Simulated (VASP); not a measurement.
# W (I4/mmm) in VASP: a series of runs, part 2 of 2

VASP 6.6.1.

## Step 4: Single point, LDA (16.93 Å³/atom)

INCAR

```
SYSTEM = W
ALGO     = Fast           ! electronic algorithm
EDIFF    = 1E-6           ! SCF threshold, eV
ENCUT    = 520            ! plane-wave cutoff, eV
ISIF     = 2              ! what is computed and relaxed
ISMEAR   = 0              ! smearing method
LASPH    = .TRUE.         ! aspherical terms in the spheres
LCHARG   = .TRUE.         ! write CHGCAR
LELF     = .TRUE.         ! ELF
LREAL    = .FALSE.        ! projectors in reciprocal space
LVHAR    = .TRUE.       
LWAVE    = .FALSE.        ! write WAVECAR
NBANDS   = 13             ! bands
NELM     = 100            ! most SCF steps
PREC     = Accurate       ! precision mode
SIGMA    = 0.15           ! smearing width, eV
```

KPOINTS

```
k-points
0
G
  22 22 22
  0 0 0
```

POSCAR

```
W
1.0
    0.0000000000      2.0733949335      1.9693105078
    2.0733949335      0.0000000000      1.9693105078
    2.0733949335      2.0733949335      0.0000000000
W
1
Direct
    0.0000000000      0.0000000000      0.0000000000
```

Potentials or basis: VASP PAW LDA potentials, release 64 (W_sv).

Started as:

```sh
$ cat potpaw_LDA.64/W_sv/POTCAR > POTCAR
$ mpirun -np 1 vasp_std > vasp.out
```

OUTCAR:

```text
SYSTEM = W
   EDIFF = 1E-6
   ENCUT = 520
   ISIF = 2
   ISMEAR = 0
   LASPH = .TRUE.
   LREAL = .FALSE.
   NELM = 100
   PREC = Accurate

 ion  position               nearest neighbor table
   1  0.000  0.000  0.000-

  LATTYP: Found a body centered tetragonal cell.
 ALAT       =     2.9322232351
 C/A-ratio  =     1.3432200415

  Lattice vectors:

 A1 = (   0.0000000000,  -2.0733949335,  -1.9693105078)
 A2 = (   0.0000000000,   2.0733949335,  -1.9693105078)
 A3 = (   2.0733949335,   0.0000000000,   1.9693105078)

Analysis of symmetry for initial positions (statically):
=====================================================================
 Subroutine PRICEL returns:
 Original cell was already a primitive cell.

 Routine SETGRP: Setting up the symmetry group for a
 body centered tetragonal supercell.

 Subroutine GETGRP returns: Found 16 space group operations
 (whereof 16 operations were pure point group operations)
 out of a pool of 16 trial point group operations.

The static configuration has the point symmetry D_4h.

Analysis of symmetry for dynamics (positions and initial velocities):
=====================================================================
 Subroutine PRICEL returns:
 Original cell was already a primitive cell.

 Routine SETGRP: Setting up the symmetry group for a
 body centered tetragonal supercell.

 Subroutine GETGRP returns: Found 16 space group operations
 (whereof 16 operations were pure point group operations)
 out of a pool of 16 trial point group operations.

The dynamic configuration has the point symmetry D_4h.

 Subroutine INISYM returns: Found 16 space group operations
 (whereof 16 operations are pure point group operations),
 and found     1 'primitive' translations

----------------------------------------------------------------------------------------

                                     Primitive cell

  volume of cell :      16.9320

  direct lattice vectors                    reciprocal lattice vectors
     0.000000000  2.073394933  1.969310508    -0.241150392  0.241150392  0.253895969
     2.073394933  0.000000000  1.969310508     0.241150392 -0.241150392  0.253895969
     2.073394933  2.073394933  0.000000000     0.241150392  0.241150392 -0.253895969

  length of vectors
     2.859571721  2.859571721  2.932223235     0.425170773  0.425170773  0.425170773

  position of ions in fractional coordinates (direct lattice)
     0.000000000  0.000000000  0.000000000

  ion indices of the primitive-cell ions
   primitive index   ion index
                 1           1

----------------------------------------------------------------------------------------

 KPOINTS: k-points

Automatic generation of k-mesh.
 Grid dimensions read from file:
 generate k-points for:   22   22   22

 Generating k-lattice:

  Cartesian coordinates                     Fractional coordinates (reciprocal lattice)
    -0.010961381  0.010961381  0.011540726     0.045454545  0.000000000  0.000000000
     0.010961381 -0.010961381  0.011540726     0.000000000  0.045454545  0.000000000
     0.010961381  0.010961381 -0.011540726    -0.000000000 -0.000000000  0.045454545

  Length of vectors
     0.019325944  0.019325944  0.019325944

  Shift w.r.t. Gamma in fractional coordinates (k-lattice)
     0.000000000  0.000000000  0.000000000

 Subroutine IBZKPT returns following result:
 ===========================================

 Found    834 irreducible k-points:

 Following reciprocal coordinates:
            Coordinates               Weight
  0.000000  0.000000  0.000000      1.000000
  0.045455 -0.000000  0.000000      8.000000
  0.090909 -0.000000  0.000000      8.000000
  0.136364 -0.000000  0.000000      8.000000
  0.181818  0.000000  0.000000      8.000000
  0.227273 -0.000000  0.000000      8.000000
[... 16 lines left out ...]
  0.500000  0.045455  0.000000      8.000000
 -0.454545  0.045455  0.000000      8.000000
 [... further k-points ...]
   k-points           NKPTS =    834   k-points in BZ     NKDIM =    834   number of bands    NBANDS=     13
   number of dos      NEDOS =    301   number of ions     NIONS =      1
   total plane-waves  NPLWV =  13824
   dimension x,y,z NGX =    24 NGY =   24 NGZ =   24
   dimension x,y,z NGXF=    48 NGYF=   48 NGZF=   48
   ions per type =               1
   NGX,Y,Z   is equivalent  to a cutoff of  13.95, 13.95, 13.61 a.u.
   NGXF,Y,Z  is equivalent  to a cutoff of  27.91, 27.91, 27.21 a.u.
 SYSTEM =  W
   PREC   = accura    normal or accurate (medium, high low for compatibility)
   ISTART =      0    job   : 0-new  1-cont  2-samecut
   ICHARG =      2    charge: 1-file 2-atom 10-const
   ISPIN  =      1    spin polarized calculation?
   LNONCOLLINEAR =      F non collinear calculations
   LSORBIT =      F    spin-orbit coupling
   LASPH  =      T    aspherical Exc in radial PAW
   ENCUT  =  520.0 eV  38.22 Ry    6.18 a.u.   5.32  5.32  5.45*2*pi/ulx,y,z
   NELM   =    100;   NELMIN=  2; NELMDL= -5     # of ELM steps
   EDIFF  = 0.1E-05   stopping-criterion for ELM
   LREAL  =      F    real-space projection
   EDIFFG = 0.1E-04   stopping-criterion for IOM
   NSW    =      0    number of steps for IOM
   IBRION =     -1    ionic relax: 0-MD 1-quasi-New 2-CG
   NFREE  =      0    steps in history (QN), initial steepest desc. (CG)
   ISIF   =      2    stress and relaxation
   ISYM   =      2    0-nonsym 1-usesym 2-fastsym
   POTIM  = 0.5000    time-step for ionic-motion
   TEBEG  =    0.0;   TEEND  =   0.0 temperature during run
   PSTRESS=    0.0 pullay stress
   NELECT =      14.0000    total number of electrons
   NUPDOWN=      -1.0000    fix difference up-down
   EMIN   =  10.00;   EMAX   =-10.00  energy-range for DOS
   EFERMI =   0.00;   METHOD = LEGACY
   ISMEAR =     0;   SIGMA  =   0.15  broadening in eV -4-tet -1-fermi 0-gaus
   EFERMI_NEDOS =   21; number of points for ismear=-14 and -15
   IALGO  =     68    algorithm
   IMIX   =      4    mixing-type and parameters
     AMIX     =   0.40;   BMIX     =  1.00
     AMIX_MAG =   1.60;   BMIX_MAG =  1.00
  volume/ion in A,a.u.               =      16.93       114.26
  Fermi-wavevector in a.u.,A,eV,Ry     =   1.536555  2.903668 32.123369  2.361001
  Thomas-Fermi vector in A             =   2.643187
   LORBIT       =      0    0 simple, 1 ext, 2 COOP (PROOUT), +10 PAW based schemes
   GGA     = CA    functional components
   LHFCALC =     F    Hartree Fock is set to
   AEXX    =    0.0000 exact exchange contribution
   IVDW    =     0    specifies the selected vdW correction
   LEPSILON=     F    determine dielectric tensor
   LRPA    =     F    only Hartree local field effects (RPA)
 non-spin polarized calculation
 RMM-DIIS sequential band-by-band and
 Gauss-broadening in eV      SIGMA  =   0.15
  energy-cutoff  :      520.00
  volume of cell :       16.93
 maximum number of plane-waves:       479
 NGX is ok and might be reduce to    24

 number of electron      14.0000001 magnetization

 Free energy of the ion-electron system (eV)
  ---------------------------------------------------
  ext. energy  EPLUGINS =         0.00000000
  ---------------------------------------------------
  free energy    TOTEN  =       -13.57133327 eV

  energy without entropy =      -13.55796257  energy(sigma->0) =      -13.56464792

 E-fermi :   9.9936     XC(G=0): -13.4536

 val. band max:        9.9914504513   @ k =   0.4091   0.0455   0.0909
 cond. band min:       9.9936806849   @ k =  -0.4091   0.1364   0.4545
 fundamental gap:      0.0022302335
 Fermi energy:         9.9935649593

 k-point     1 :       0.0000    0.0000    0.0000
  band No.  band energies     occupation
      1     -63.3680      2.00000
      2     -27.2918      2.00000
      3     -27.2918      2.00000
      4     -27.2605      2.00000
      5       1.1858      2.00000
      6       9.1853      2.00000
      7       9.1853      2.00000
      8       9.8114      1.91404
      9      11.8469      0.00000
     10      12.7442      0.00000
     11      22.8039      0.00000
     12      27.2317      0.00000
     13      27.2317      0.00000
[... 353 lines left out ...]
 k-point    24 :      -0.4545    0.0455    0.0000
  band No.  band energies     occupation
      1     -63.2725      2.00000
      2     -28.3150      2.00000
      3     -27.4716      2.00000
      4     -27.3936      2.00000
      5       4.5947      2.00000
      6       8.8748      2.00000
      7       9.3723      2.00000
      8      10.4717      0.00001
      9      14.6650      0.00000
     10      14.7436      0.00000
     11      19.8446      0.00000
     12      22.6460      0.00000
     13      28.2655      0.00000

 [... further k-points ...]

------------------------ aborting loop because EDIFF is reached ----------------------------------------

  FORCE on cell =-STRESS in cart. coord.  units (eV):
  Direction    XX          YY          ZZ          XY          YZ          ZX
  --------------------------------------------------------------------------------------
  -------------------------------------------------------------------------------------
  Total       -1.5622936     -1.5622936     -3.0497923      0.0000000      0.0000000      0.0000000
  in kB     -147.8308121   -147.8308121   -288.5842247      0.0000000      0.0000000      0.0000000
  external PRESSURE =    -194.7486163 kB  Pullay stress =       0.0000000 kB

 VOLUME and BASIS-vectors are now :
 -----------------------------------------------------------------------------
  energy-cutoff  :      520.00
  volume of cell :       16.93
      direct lattice vectors                 reciprocal lattice vectors
     0.000000000  2.073394933  1.969310508    -0.241150392  0.241150392  0.253895969
     2.073394933  0.000000000  1.969310508     0.241150392 -0.241150392  0.253895969
     2.073394933  2.073394933  0.000000000     0.241150392  0.241150392 -0.253895969

 POSITION                                       TOTAL-FORCE (eV/Angst)
 -----------------------------------------------------------------------------------
      0.00000      0.00000      0.00000         0.000000      0.000000      0.000000
 -----------------------------------------------------------------------------------
    total drift:                                0.000000      0.000000     -0.000000

  FREE ENERGIE OF THE ION-ELECTRON SYSTEM (eV)
  ---------------------------------------------------
  free  energy   TOTEN  =       -13.5713332651 eV

  energy  without entropy=      -13.5579625724  energy(sigma->0) =      -13.56464792
```

Wall time 97 s (1 thread of Intel Xeon Platinum 8488C (Sapphire Rapids), shared host); peak memory 0.27 GiB.

Results:

```yaml
Free_energy: -13.5713 eV
Pressure: -19.5 GPa
Band_gap_on_the_k_mesh: zero (bands 7 and 8 overlap by 4.17 eV)
```

Stress tensor (GPa, compression positive):
```
-14.78   0.00   0.00
  0.00 -14.78   0.00
  0.00   0.00 -28.86
```

Caveat: the stress differs along the axes, from -29 to -15 GPa; spin-orbit coupling is left out, which moves the levels of the heavy elements.

## Step 5: Single point, LDA (16.93 Å³/atom)

INCAR

```
PREC = Accurate
ENCUT = 520
EDIFF = 1E-6
ISMEAR = 0
SIGMA = 0.15
LREAL = False
LASPH = True
NELM = 60
ALGO = Fast
ISIF = 2
LWAVE = False
LCHARG = False
GGA = CA
NBANDS = 13
```

KPOINTS

```
regular mesh
0
Gamma
  22 22 22
```

POSCAR

```
W
1.0
    0.0000000000      1.9693104656      2.1829806511
    1.9693104656      0.0000000000      2.1829806511
    1.9693104656      1.9693104656      0.0000000000
W
1
Direct
    0.0000000000      0.0000000000      0.0000000000
```

Potentials or basis: VASP PAW LDA potentials, release 64 (W_sv).

Started as:

```sh
$ cat potpaw_LDA.64/W_sv/POTCAR > POTCAR
$ mpirun -np 1 vasp_std > vasp.out
```

OUTCAR:

```text
PREC = Accurate
   ENCUT = 520
   EDIFF = 1E-6
   ISMEAR = 0
   LREAL = False
   LASPH = True
   NELM = 60
   ISIF = 2
   GGA = CA

 ion  position               nearest neighbor table
   1  0.000  0.000  0.000-

  LATTYP: Found a body centered tetragonal cell.
 ALAT       =     2.7850255690
 C/A-ratio  =     1.5676557339

  Lattice vectors:

 A1 = (  -1.9693104656,   0.0000000000,   2.1829806511)
 A2 = (   1.9693104656,   0.0000000000,   2.1829806511)
[... 565 lines left out ...]
     13      27.8465      0.00000

 [... further k-points ...]

------------------------ aborting loop because EDIFF is reached ----------------------------------------

  FORCE on cell =-STRESS in cart. coord.  units (eV):
  Direction    XX          YY          ZZ          XY          YZ          ZX
  --------------------------------------------------------------------------------------
  -------------------------------------------------------------------------------------
  Total       -2.4080333     -2.4080333     -1.2922396      0.0000000     -0.0000000     -0.0000000
  in kB     -227.8582814   -227.8582814   -122.2771647      0.0000000     -0.0000000     -0.0000000
  external PRESSURE =    -192.6645758 kB  Pullay stress =       0.0000000 kB

 VOLUME and BASIS-vectors are now :
 -----------------------------------------------------------------------------
  energy-cutoff  :      520.00
  volume of cell :       16.93
      direct lattice vectors                 reciprocal lattice vectors
     0.000000000  1.969310466  2.182980651    -0.253895975  0.253895975  0.229044632
     1.969310466  0.000000000  2.182980651     0.253895975 -0.253895975  0.229044632
     1.969310466  1.969310466  0.000000000     0.253895975  0.253895975 -0.229044632

 POSITION                                       TOTAL-FORCE (eV/Angst)
 -----------------------------------------------------------------------------------
      0.00000      0.00000      0.00000         0.000000      0.000000      0.000000
 -----------------------------------------------------------------------------------
    total drift:                               -0.000000      0.000000      0.000000

  FREE ENERGIE OF THE ION-ELECTRON SYSTEM (eV)
  ---------------------------------------------------
  free  energy   TOTEN  =       -13.6076947405 eV

  energy  without entropy=      -13.5961169050  energy(sigma->0) =      -13.60190582
```

OSZICAR:

```text
N       E                     dE             d eps       ncg     rms          rms(c)
DAV:   1     0.836992498987E+02    0.83699E+02   -0.74753E+03 21766   0.121E+03
DAV:   2    -0.126354712924E+02   -0.96335E+02   -0.92703E+02 24249   0.315E+02
DAV:   3    -0.143205433985E+02   -0.16851E+01   -0.16785E+01 24089   0.401E+01
DAV:   4    -0.143281798116E+02   -0.76364E-02   -0.76361E-02 24184   0.298E+00
DAV:   5    -0.143282509916E+02   -0.71180E-04   -0.71180E-04 24344   0.271E-01    0.183E+01
RMM:   6    -0.137473693883E+02    0.58088E+00   -0.46966E-01 23603   0.607E+00    0.707E+00
RMM:   7    -0.136121929081E+02    0.13518E+00   -0.28326E-01 23706   0.465E+00    0.807E-01
RMM:   8    -0.136079102397E+02    0.42827E-02   -0.11480E-02 26852   0.115E+00    0.205E-01
RMM:   9    -0.136076955687E+02    0.21467E-03   -0.16370E-03 26435   0.469E-01    0.242E-02
RMM:  10    -0.136076952477E+02    0.32096E-06   -0.22415E-04 28031   0.185E-01    0.947E-03
RMM:  11    -0.136076936125E+02    0.16353E-05   -0.39460E-05 27701   0.763E-02    0.403E-03
RMM:  12    -0.136076946357E+02   -0.10233E-05   -0.10703E-05 24202   0.383E-02    0.207E-03
RMM:  13    -0.136076947405E+02   -0.10474E-06   -0.17568E-06 19898   0.159E-02
   1 F= -.13607695E+02 E0= -.13601906E+02  d E =-.115778E-01
```

Run time: 1.9 min. Hardware: 1 thread of Intel Xeon Platinum 8488C (Sapphire Rapids), shared host; peak memory 0.27 GiB.

What came out:

```yaml
Free_energy: -13.6077 eV
Pressure: -19.3 GPa
Band_gap_on_the_k_mesh: zero (bands 7 and 8 overlap by 4.01 eV)
```

Stress tensor (GPa, compression positive):
```
-22.79   0.00   0.00
  0.00 -22.79   0.00
  0.00   0.00 -12.23
```

Levels at points of the mesh, in eV from the Fermi level:
| k point | band 3 | band 4 | band 5 | band 6 | band 7 | band 8 | band 9 | band 10 | band 11 | band 12 |
| --- | --- | --- | --- | --- | --- | --- | --- | --- | --- | --- |
| (0.00, 0.00, 0.00) | -37.38 | -37.38 | -8.93 | -1.60 | -0.22 | -0.22 | 1.08 | 3.14 | 12.80 | 15.75 |
| (0.50, 0.00, 0.00) | -37.67 | -37.45 | -5.60 | -1.64 | -0.24 | 0.53 | 4.20 | 4.87 | 9.76 | 12.13 |
| (0.50, 0.50, 0.00) | -37.65 | -37.65 | -5.56 | -4.39 | 1.58 | 4.70 | 5.16 | 5.16 | 10.63 | 12.42 |
| (0.50, 0.00, 0.50) | -37.97 | -37.79 | -5.43 | -4.52 | 3.51 | 4.22 | 4.40 | 6.14 | 10.24 | 11.62 |

Caveat: the stress differs along the axes, from -23 to -12 GPa; spin-orbit coupling is left out, which moves the levels of the heavy elements.

## Step 6: Summary

| cell | gap on the mesh (eV) | pressure (GPa) |
| --- | --- | --- |
| a = 2.826, b = 2.826, c = 3.035 Å, angles 57.5, 57.5, 65.0°, 1 atom | none | -21.0 |
| a = 2.810, b = 2.810, c = 3.364 Å, angles 53.2, 53.2, 73.5°, 1 atom | none | -22.7 |
| a = 2.860, b = 2.860, c = 2.932 Å, angles 59.2, 59.2, 61.7°, 1 atom | none | -19.5 |
| a = 2.940, b = 2.940, c = 2.785 Å, angles 61.7, 61.7, 56.5°, 1 atom | none | -19.3 |

Alike in all rows: task single point; level LDA; potentials or basis VASP PAW LDA potentials, release 64 (W_sv); no spin polarisation; k mesh 22 × 22 × 22; cutoff (eV) 520; smearing gaussian 0.15 eV.

Caveats: spin-orbit coupling is left out, which moves the levels of the heavy elements; the stress differs along the axes, from -39 to -12 GPa (at least some runs); the stress differs along the axes, from -33 to -2 GPa (at least some runs); the stress differs along the axes, from -29 to -15 GPa (at least some runs); the stress differs along the axes, from -23 to -12 GPa (at least some runs).

Absolute energies hang on the potentials; compare differences alone.
